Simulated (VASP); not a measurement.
Here is a VASP 6.6.1 calculation.

Contents of INCAR:

```
  ALGO = Fast
  EDIFF = 1E-7
  ENCUT = 520
  GGA = PS
  ISIF = 2
  ISMEAR = 0
  LASPH = True
  LCHARG = False
  LREAL = False
  LWAVE = False
  NBANDS = 12
  NELM = 60
  PREC = Accurate
  SIGMA = 0.15
```

File KPOINTS:

```
k-points
0
Gamma
  26 26 26
```

Contents of POSCAR:

```
Ag
1.0
   -1.6931851937      1.6931851937      1.5722433941
    1.6931851937     -1.6931851937      1.5722433941
    1.6931851937      1.6931851937     -1.5722433941
Ag
1
Direct
    0.0000000000      0.0000000000      0.0000000000
```

Potentials or basis: VASP PAW PBE potentials, release 64 (Ag).

Command:

```console
$ cat potpaw_PBE.64/Ag/POTCAR > POTCAR
$ mpirun -np 1 vasp_std > vasp.out
```

Task: Predict the band gap on the k mesh.

Result: Zero (an odd number of electrons rules out a gap without spin polarisation).

Task: Estimate the pressure.

Result: -6.9 GPa.

Stress tensor (GPa, compression positive):
```
-6.73  0.00  0.00
 0.00 -6.73  0.00
 0.00  0.00 -7.21
```

Caveat: the cell differs from its parent crystal (strain +0.050 along x and y, -0.025 along z); the cell stands under tension; the PAW data sets were made with another functional, which shifts forces and pressure a little.

Cost: the PBEsol single point behind this took 78 s of wall time on one MPI rank of Intel Xeon 6975P-C (Granite Rapids). The host was shared with other jobs.
